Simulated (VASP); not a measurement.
The system is AcP.

```
CELL_PARAMETERS angstrom
3.76914 0.00000 0.00000
0.00000 3.76914 0.00000
0.00000 0.00000 3.76914
ATOMIC_POSITIONS crystal
Ac 0.00000 0.00000 0.00000
P 0.50000 0.50000 0.50000
```

Base run:

| Quantity | Value |
| --- | --- |
| Program | VASP 6.6.1 |
| Functional | PBE |
| Potentials or basis | VASP PAW PBE potentials, release 64 (Ac, P) |
| Cutoff | 500 eV |
| k mesh | 10 × 10 × 10 |
| Occupations | gaussian, width 0.05 eV |
| Spin | no spin polarisation |

Its results: band gap on the k mesh zero (bands 8 and 9 overlap by 0.37 eV); pressure 0.0 GPa.

The run is repeated on the same cell with these changes: functional from PBE to LDA; potentials or basis from VASP PAW PBE potentials, release 64 (Ac, P) to VASP PAW LDA potentials, release 64 (Ac, P). What comes out?

Band gap on the k mesh zero (bands 8 and 9 overlap by 0.38 eV); pressure -4.3 GPa.

Caveats: spin-orbit coupling is left out, which moves the levels of the heavy elements; the cell stands under tension (at least some runs).

Wall times with 2 atoms in the input: LDA single point, 47 s; PBE single point, 64 s. They ran on one MPI rank of Intel Xeon 8259CL. Launch command: `mpirun -np 1 vasp_std > vasp.out`. The times give a sense of scale, and aren't a controlled comparison. The hosts were shared with other jobs, which can slow a run.
